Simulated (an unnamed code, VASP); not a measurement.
# One calculation of CdAgC4N4, two programs

The input INCAR:

```
SYSTEM = CdAgC4N4
  PREC = Accurate
  ENCUT = 700
  EDIFF = 1E-6
  ISMEAR = 0
  SIGMA = 0.1
  LREAL = .FALSE.
  LASPH = .TRUE.
  NELM = 120
  ALGO = Normal
  ISIF = 2
  LWAVE = .FALSE.
  LCHARG = .FALSE.
  GGA = PE
  NBANDS = 48
  GGA_COMPAT = .FALSE.
```

Contents of KPOINTS:

```
regular mesh
0
G
  4 4 4
  0 0 0
```

Contents of POSCAR:

```
CdAgC4N4
1.0
    6.1077885000      0.0000000000      0.0000000000
    0.0000000000      6.1077885000      0.0000000000
    0.0000000000      0.0000000000      6.1077885000
Cd Ag C N
1 1 4 4
Direct
    0.5000000000      0.5000000000      0.5000000000
    0.0000000000      0.0000000000      0.0000000000
    0.1911333800      0.1911333800      0.1911333800
    0.1911333800      0.8088666200      0.8088666200
    0.8088666200      0.1911333800      0.8088666200
    0.8088666200      0.8088666200      0.1911333800
    0.3017298400      0.3017298400      0.3017298400
    0.3017298400      0.6982701600      0.6982701600
    0.6982701600      0.3017298400      0.6982701600
    0.6982701600      0.6982701600      0.3017298400
```

Input for the unnamed code:

```yaml
crystal:
  lattice:
    - [6.1077885, 0.0, 0.0]
    - [0.0, 6.1077885, 0.0]
    - [0.0, 0.0, 6.1077885]
  atoms:
    - { symbol: Cd, position: [0.5, 0.5, 0.5] }
    - { symbol: Ag, position: [0.0, 0.0, 0.0] }
    - { symbol: C, position: [0.19113338, 0.19113338, 0.19113338] }
    - { symbol: C, position: [0.19113338, 0.80886662, 0.80886662] }
    - { symbol: C, position: [0.80886662, 0.19113338, 0.80886662] }
    - { symbol: C, position: [0.80886662, 0.80886662, 0.19113338] }
    - { symbol: "N", position: [0.30172984, 0.30172984, 0.30172984] }
    - { symbol: "N", position: [0.30172984, 0.69827016, 0.69827016] }
    - { symbol: "N", position: [0.69827016, 0.30172984, 0.69827016] }
    - { symbol: "N", position: [0.69827016, 0.69827016, 0.30172984] }
basis:
  ecutwfc: 420
kpoints:
  mp_grid: { grid: [4, 4, 4] }
hamiltonian:
  xc: pbe
scf:
  occupations: { method: gaussian, width: 0.1 }
  lower_state_search: "off"
output:
  forces: true
  stress: true
  eigenvalues: true
```

Alike in both runs: task single point; functional PBE; k mesh 4 × 4 × 4; occupations gaussian, width 0.1 eV; no spin polarisation.

|  | VASP | unnamed code |
| --- | --- | --- |
| version | VASP 6.6.1 | unnamed code |
| potentials or method | VASP PAW PBE potentials, release 64 (Cd_sv_GW, Ag_sv_GW, C, N) | scalar-relativistic, plane waves, PAW |
| plane-wave cutoff (eV) | 700 | 420 |
| valence electrons in the cell | 75 | 75 |

VASP gave:

```
gap on the k mesh at the Fermi level (eV) : none
pressure (GPa)                            : 4.4
rms of the force components (eV/Å)        : 0.471
```

Q: What did the unnamed code give for the same quantities?

A: gap on the k mesh at the Fermi level (eV): none; pressure (GPa): 4.1; rms of the force components (eV/Å): 0.655.

Atom by atom the forces differ by 0.187 eV/Å (rms over components). A gap of «none» marks a metal or a gap that the smearing closes. The functional is the same, so the differences come from potentials, cutoffs and numerics.

Noted on VASP's run: the standard files for N, O and F lose accuracy on very short bonds.

Run times:

|  | unnamed code | VASP |
| --- | --- | --- |
| wall time | 11 s | not given |
| run on | 1 thread | 1 core |
| processor | Intel Xeon at 2.7 GHz | Intel Xeon Platinum 8259CL (Skylake/Cascade Lake) |
| launch command | `dft run input.yaml --threads 1 --pin off --max-ram 2560MiB --backend cpu --events-out ev --progress --plain --runs-dir out` | `mpirun -np 1 vasp_std > vasp.out` |

Each run was timed once on a shared host, so it is rough. A run may also have computed things that aren't shown. The unnamed code was a development build.
